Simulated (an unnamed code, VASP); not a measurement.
**Two plane-wave programs on TaCuTe2**

```
CELL_PARAMETERS angstrom
3.73631 0.00000 0.00000
-1.86815 3.23574 0.00000
0.00000 0.00000 14.38134
ATOMIC_POSITIONS crystal
Ta 0.66667 0.33333 0.12587
Ta 0.33333 0.66667 0.62587
Cu 0.66667 0.33333 0.37587
Cu 0.33333 0.66667 0.87587
Te 0.00000 0.00000 0.00000
Te 0.33333 0.66667 0.25174
Te 0.00000 0.00000 0.50000
Te 0.66667 0.33333 0.75174
```

Alike in both runs: task relaxation of cell and atoms; functional PBE; k mesh 6 × 6 × 2; occupations gaussian, width 0.1 eV; no spin polarisation.

```csv
,VASP,unnamed code
version,VASP 6.6.1,unnamed code
potentials or method,"VASP PAW PBE potentials, release 64 (Ta_pv, Cu, Te)","scalar-relativistic, plane waves, PAW"
plane-wave cutoff (eV),600,420
valence electrons in the cell,68,128
```

VASP gave:

```
gap on the k mesh at the Fermi level, each at its own relaxed structure (eV)  : 0.05
relaxed volume (Å³/atom)                                                      : 21.62
relaxed length of the cell vector where the two differ most in proportion (Å) : 3.659
```

Task: What did the unnamed code give for the same quantities?

Result: gap on the k mesh at the Fermi level, each at its own relaxed structure (eV): 0.05; relaxed volume (Å³/atom): 21.65; relaxed length of the cell vector where the two differ most in proportion (Å): 3.663.

VASP's potentials hold 68 valence electrons a cell and the unnamed code's 128, so a difference there can come from the potentials and not from the codes.

Neither program's run includes spin-orbit coupling.

Time and hardware:

- unnamed code: 126 s of wall time on 1 thread of an Arm Neoverse V2, started by `dft run input.yaml --threads 1 --pin off --max-ram 2560MiB --backend cpu --events-out ev --progress --plain --runs-dir out`.

Each run was timed once on a shared host, so it is rough. The unnamed code's time covers its whole relaxation, of 6 steps. The unnamed code was a development build.
